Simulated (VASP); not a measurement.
# MnSi (P2_13) in VASP: single point with PBE

Aim: the single point of MnSi with PBE.

Everything below comes from runs of VASP 6.6.1. Logs are shortened: lines on timing, memory, paths and dates and some standing lists are left out, and cuts for length are marked.

## (1) The cell of the first run

The structure is cubic, space group P2_13 (No. 198). Conventional cell: a = 4.518 Å, b = 4.518 Å, c = 4.518 Å, α = 90.00°, β = 90.00°, γ = 90.00°. Mn (site symmetry 3) has 7 Si at 2.28 to 2.53 Å and 6 Mn at 2.77 Å within 3.0 Å. Within 3.0 Å of Si (site symmetry 3) lie 7 Mn at 2.28 to 2.53 Å and 6 Si at 2.79 Å.

## (2) Single point, PBE

The input, INCAR:

```
SYSTEM = MnSi
PREC = Accurate ; ENCUT = 500
EDIFF = 1E-6 ; ISMEAR = 0
SIGMA = 0.05 ; LREAL = .FALSE.
LASPH = .TRUE. ; NELM = 120
ALGO = Normal ; ISIF = 2
LWAVE = .FALSE. ; LCHARG = .FALSE.
GGA = PE ; NBANDS = 44
GGA_COMPAT = .FALSE.
```

The input, KPOINTS:

```
Automatic mesh
0
G
  8 8 8
  0 0 0
```

The input, POSCAR:

```
MnSi
1.0
    4.5181925597      0.0000000000      0.0000000000
    0.0000000000      4.5181925597      0.0000000000
    0.0000000000      0.0000000000      4.5181925597
Mn Si
4 4
Direct
    0.1363674735      0.1363674735      0.1363674735
    0.3636325265      0.8636325265      0.6363674735
    0.6363674735      0.3636325265      0.8636325265
    0.8636325265      0.6363674735      0.3636325265
    0.8451638357      0.8451638357      0.8451638357
    0.6548361643      0.1548361643      0.3451638357
    0.3451638357      0.6548361643      0.1548361643
    0.1548361643      0.3451638357      0.6548361643
```

Potentials or basis: VASP PAW PBE potentials, release 64 (Mn_pv, Si).

Run with:

```console
cat potpaw_PBE.64/Mn_pv/POTCAR potpaw_PBE.64/Si/POTCAR > POTCAR
mpirun -np 1 vasp_std > vasp.out
```

OUTCAR:

```text
SYSTEM = MnSi
   PREC = Accurate
   ENCUT = 500
   EDIFF = 1E-6
   ISMEAR = 0
   LREAL = .FALSE.
   LASPH = .TRUE.
   NELM = 120
   ISIF = 2
   GGA = PE

 ion  position               nearest neighbor table
   1  0.136  0.136  0.136-   5 2.28   6 2.37   7 2.37   8 2.37   7 2.53   8 2.53   6 2.53   3 2.77
                             4 2.77   2 2.77   2 2.77   4 2.77   3 2.77
   2  0.364  0.864  0.636-   6 2.28   5 2.37   7 2.37   8 2.37   7 2.53   8 2.53   5 2.53   1 2.77
                             1 2.77   3 2.77   3 2.77   4 2.77   4 2.77
   3  0.636  0.364  0.864-   7 2.28   6 2.37   5 2.37   8 2.37   8 2.53   6 2.53   5 2.53   1 2.77
                             4 2.77   2 2.77   2 2.77   4 2.77   1 2.77
   4  0.864  0.636  0.364-   8 2.28   6 2.37   7 2.37   5 2.37   6 2.53   5 2.53   7 2.53   1 2.77
                             3 2.77   2 2.77   1 2.77   2 2.77   3 2.77
   5  0.845  0.845  0.845-   1 2.28   2 2.37   3 2.37   4 2.37   3 2.53   4 2.53   2 2.53   6 2.79
                             7 2.79   8 2.79   6 2.79   8 2.79   7 2.79
   6  0.655  0.155  0.345-   2 2.28   1 2.37   3 2.37   4 2.37   3 2.53   4 2.53   1 2.53   8 2.79
                             5 2.79   5 2.79   7 2.79   7 2.79   8 2.79
   7  0.345  0.655  0.155-   3 2.28   2 2.37   1 2.37   4 2.37   4 2.53   2 2.53   1 2.53   8 2.79
                             5 2.79   8 2.79   6 2.79   6 2.79   5 2.79
   8  0.155  0.345  0.655-   4 2.28   2 2.37   3 2.37   1 2.37   2 2.53   1 2.53   3 2.53   7 2.79
                             5 2.79   7 2.79   5 2.79   6 2.79   6 2.79

  LATTYP: Found a simple cubic cell.
 ALAT       =     4.5181925597

  Lattice vectors:

 A1 = (   4.5181925597,   0.0000000000,   0.0000000000)
 A2 = (   0.0000000000,   4.5181925597,   0.0000000000)
 A3 = (   0.0000000000,   0.0000000000,   4.5181925597)

Analysis of symmetry for initial positions (statically):
=====================================================================
 Subroutine PRICEL returns:
 Original cell was already a primitive cell.

 Routine SETGRP: Setting up the symmetry group for a
 simple cubic supercell.

 Subroutine GETGRP returns: Found 12 space group operations
 (whereof  3 operations were pure point group operations)
 out of a pool of 48 trial point group operations.

The static configuration has the point symmetry C_3 .
 The point group associated with its full space group is T   .

Analysis of symmetry for dynamics (positions and initial velocities):
=====================================================================
 Subroutine PRICEL returns:
 Original cell was already a primitive cell.

 Routine SETGRP: Setting up the symmetry group for a
 simple cubic supercell.

 Subroutine GETGRP returns: Found 12 space group operations
 (whereof  3 operations were pure point group operations)
 out of a pool of 48 trial point group operations.

The dynamic configuration has the point symmetry C_3 .
 The point group associated with its full space group is T   .

 Subroutine INISYM returns: Found 12 space group operations
 (whereof  3 operations are pure point group operations),
 and found     1 'primitive' translations

----------------------------------------------------------------------------------------

                                     Primitive cell

  volume of cell :      92.2347

  direct lattice vectors                    reciprocal lattice vectors
     4.518192560  0.000000000  0.000000000     0.221327442  0.000000000  0.000000000
     0.000000000  4.518192560  0.000000000     0.000000000  0.221327442  0.000000000
     0.000000000  0.000000000  4.518192560     0.000000000  0.000000000  0.221327442

  length of vectors
     4.518192560  4.518192560  4.518192560     0.221327442  0.221327442  0.221327442

  position of ions in fractional coordinates (direct lattice)
     0.136367474  0.136367474  0.136367474
     0.363632526  0.863632526  0.636367474
     0.636367474  0.363632526  0.863632526
     0.863632526  0.636367474  0.363632526
     0.845163836  0.845163836  0.845163836
     0.654836164  0.154836164  0.345163836
     0.345163836  0.654836164  0.154836164
     0.154836164  0.345163836  0.654836164

  ion indices of the primitive-cell ions
   primitive index   ion index
                 1           1
                 2           2
                 3           3
                 4           4
                 5           5
                 6           6
                 7           7
                 8           8

----------------------------------------------------------------------------------------

 KPOINTS: Automatic mesh

Automatic generation of k-mesh.
 Grid dimensions read from file:
 generate k-points for:    8    8    8

 Generating k-lattice:

  Cartesian coordinates                     Fractional coordinates (reciprocal lattice)
     0.027665930  0.000000000  0.000000000     0.125000000  0.000000000  0.000000000
     0.000000000  0.027665930  0.000000000     0.000000000  0.125000000  0.000000000
     0.000000000  0.000000000  0.027665930     0.000000000  0.000000000  0.125000000

  Length of vectors
     0.027665930  0.027665930  0.027665930

  Shift w.r.t. Gamma in fractional coordinates (k-lattice)
     0.000000000  0.000000000  0.000000000

 Subroutine IBZKPT returns following result:
 ===========================================

 Found     45 irreducible k-points:

 Following reciprocal coordinates:
            Coordinates               Weight
  0.000000  0.000000  0.000000      1.000000
  0.125000  0.000000  0.000000      6.000000
  0.250000  0.000000  0.000000      6.000000
  0.375000  0.000000  0.000000      6.000000
  0.500000  0.000000  0.000000      3.000000
  0.125000  0.125000  0.000000     12.000000
[... 16 lines left out ...]
  0.250000  0.125000  0.125000     24.000000
  0.375000  0.125000  0.125000     24.000000
 [... further k-points ...]
   k-points           NKPTS =     45   k-points in BZ     NKDIM =     45   number of bands    NBANDS=     44
   number of dos      NEDOS =    301   number of ions     NIONS =      8
   total plane-waves  NPLWV =  46656
   dimension x,y,z NGX =    36 NGY =   36 NGZ =   36
   dimension x,y,z NGXF=    72 NGYF=   72 NGZF=   72
   ions per type =               4   4
   NGX,Y,Z   is equivalent  to a cutoff of  13.25, 13.25, 13.25 a.u.
   NGXF,Y,Z  is equivalent  to a cutoff of  26.49, 26.49, 26.49 a.u.
 SYSTEM =  MnSi
   PREC   = accura    normal or accurate (medium, high low for compatibility)
   ISTART =      0    job   : 0-new  1-cont  2-samecut
   ICHARG =      2    charge: 1-file 2-atom 10-const
   ISPIN  =      1    spin polarized calculation?
   LNONCOLLINEAR =      F non collinear calculations
   LSORBIT =      F    spin-orbit coupling
   LASPH  =      T    aspherical Exc in radial PAW
   ENCUT  =  500.0 eV  36.75 Ry    6.06 a.u.   8.24  8.24  8.24*2*pi/ulx,y,z
   NELM   =    120;   NELMIN=  2; NELMDL= -5     # of ELM steps
   EDIFF  = 0.1E-05   stopping-criterion for ELM
   LREAL  =      F    real-space projection
   EDIFFG = 0.1E-04   stopping-criterion for IOM
   NSW    =      0    number of steps for IOM
   IBRION =     -1    ionic relax: 0-MD 1-quasi-New 2-CG
   NFREE  =      0    steps in history (QN), initial steepest desc. (CG)
   ISIF   =      2    stress and relaxation
   ISYM   =      2    0-nonsym 1-usesym 2-fastsym
   POTIM  = 0.5000    time-step for ionic-motion
   TEBEG  =    0.0;   TEEND  =   0.0 temperature during run
   PSTRESS=    0.0 pullay stress
   NELECT =      68.0000    total number of electrons
   NUPDOWN=      -1.0000    fix difference up-down
   EMIN   =  10.00;   EMAX   =-10.00  energy-range for DOS
   EFERMI =   0.00;   METHOD = LEGACY
   ISMEAR =     0;   SIGMA  =   0.05  broadening in eV -4-tet -1-fermi 0-gaus
   EFERMI_NEDOS =   21; number of points for ismear=-14 and -15
   IALGO  =     38    algorithm
   IMIX   =      4    mixing-type and parameters
     AMIX     =   0.40;   BMIX     =  1.00
     AMIX_MAG =   1.60;   BMIX_MAG =  1.00
  volume/ion in A,a.u.               =      11.53        77.80
  Fermi-wavevector in a.u.,A,eV,Ry     =   1.478926  2.794765 29.758957  2.187222
  Thomas-Fermi vector in A             =   2.593147
   LORBIT       =      0    0 simple, 1 ext, 2 COOP (PROOUT), +10 PAW based schemes
   GGA     = PE    functional components
   LHFCALC =     F    Hartree Fock is set to
   AEXX    =    0.0000 exact exchange contribution
   IVDW    =     0    specifies the selected vdW correction
   LEPSILON=     F    determine dielectric tensor
   LRPA    =     F    only Hartree local field effects (RPA)
 non-spin polarized calculation
 Gauss-broadening in eV      SIGMA  =   0.05
  energy-cutoff  :      500.00
  volume of cell :       92.23
 maximum number of plane-waves:      2360
 NGX is ok and might be reduce to    36

 number of electron      68.0000033 magnetization

 Free energy of the ion-electron system (eV)
  ---------------------------------------------------
  ext. energy  EPLUGINS =         0.00000000
  ---------------------------------------------------
  free energy    TOTEN  =       -61.19146554 eV

  energy without entropy =      -61.17910368  energy(sigma->0) =      -61.18528461

 E-fermi :  11.0359     XC(G=0): -12.8248

 val. band max:       11.0260740817   @ k =   0.1250   0.1250   0.1250
 cond. band min:      11.0365012649   @ k =   0.2500   0.0000   0.0000
 fundamental gap:      0.0104271832
 Fermi energy:        11.0359299492

 k-point     1 :       0.0000    0.0000    0.0000
  band No.  band energies     occupation
      1     -36.7338      2.00000
      2     -36.7338      2.00000
      3     -36.7338      2.00000
      4     -36.6891      2.00000
      5     -36.6891      2.00000
      6     -36.6891      2.00000
[... 36 lines left out ...]
     43      15.0205      0.00000
     44      15.0205      0.00000

 k-point     2 :       0.1250    0.0000    0.0000
  band No.  band energies     occupation
      1     -36.7456      2.00000
      2     -36.7368      2.00000
      3     -36.7201      2.00000
      4     -36.6992      2.00000
      5     -36.6920      2.00000
      6     -36.6751      2.00000
[... 1026 lines left out ...]
 k-point    24 :       0.3750    0.1250    0.1250
  band No.  band energies     occupation
      1     -36.7574      2.00000
      2     -36.7487      2.00000
      3     -36.7103      2.00000
      4     -36.6997      2.00000
      5     -36.6918      2.00000
      6     -36.6682      2.00000
[... 36 lines left out ...]
     43      14.8971      0.00000
     44      15.2549      0.00000

 [... further k-points ...]
[... 5 lines left out ...]
  --------------------------------------------------------------------------------------
  -------------------------------------------------------------------------------------
  Total       -1.6966647     -1.6966647     -1.6966647     -0.0000000     -0.0000000     -0.0000000
  in kB      -29.4721888    -29.4721888    -29.4721888     -0.0000000     -0.0000000     -0.0000000
  external PRESSURE =     -29.4721888 kB  Pullay stress =       0.0000000 kB

 VOLUME and BASIS-vectors are now :
 -----------------------------------------------------------------------------
  energy-cutoff  :      500.00
  volume of cell :       92.23
      direct lattice vectors                 reciprocal lattice vectors
     4.518192560  0.000000000  0.000000000     0.221327442  0.000000000  0.000000000
     0.000000000  4.518192560  0.000000000     0.000000000  0.221327442  0.000000000
     0.000000000  0.000000000  4.518192560     0.000000000  0.000000000  0.221327442

 POSITION                                       TOTAL-FORCE (eV/Angst)
 -----------------------------------------------------------------------------------
      0.61613      0.61613      0.61613         0.029947      0.029947      0.029947
      1.64296      3.90206      2.87523        -0.029947     -0.029947      0.029947
      2.87523      1.64296      3.90206         0.029947     -0.029947     -0.029947
      3.90206      2.87523      1.64296        -0.029947      0.029947     -0.029947
      3.81861      3.81861      3.81861         0.020220      0.020220      0.020220
      2.95868      0.69958      1.55952        -0.020220     -0.020220      0.020220
      1.55952      2.95868      0.69958         0.020220     -0.020220     -0.020220
      0.69958      1.55952      2.95868        -0.020220      0.020220     -0.020220
 -----------------------------------------------------------------------------------
    total drift:                               -0.000001     -0.000001      0.000000

  FREE ENERGIE OF THE ION-ELECTRON SYSTEM (eV)
  ---------------------------------------------------
  free  energy   TOTEN  =       -61.1914655415 eV

  energy  without entropy=      -61.1791036765  energy(sigma->0) =      -61.18528461
```

Run time: 3 min. Hardware: 1 thread of Intel Xeon 8481C, shared host; peak memory 0.28 GiB.

What came out:

| Quantity | Value |
| --- | --- |
| Free energy | -61.1915 eV |
| Pressure | -2.9 GPa |
| Largest force | 0.052 eV/Å |
| Band gap on the k mesh | zero (bands 34 and 35 overlap by 0.47 eV) |

Forces in eV/Å, atoms in the order of the input:
```
Mn   0.030  0.030  0.030
Mn  -0.030 -0.030  0.030
Mn   0.030 -0.030 -0.030
Mn  -0.030  0.030 -0.030
Si   0.020  0.020  0.020
Si  -0.020 -0.020  0.020
Si   0.020 -0.020 -0.020
Si  -0.020  0.020 -0.020
```

Caveat: the run has no spin polarisation. Spin polarisation is off, so any magnetic state and its effect on volume and gap are missing.
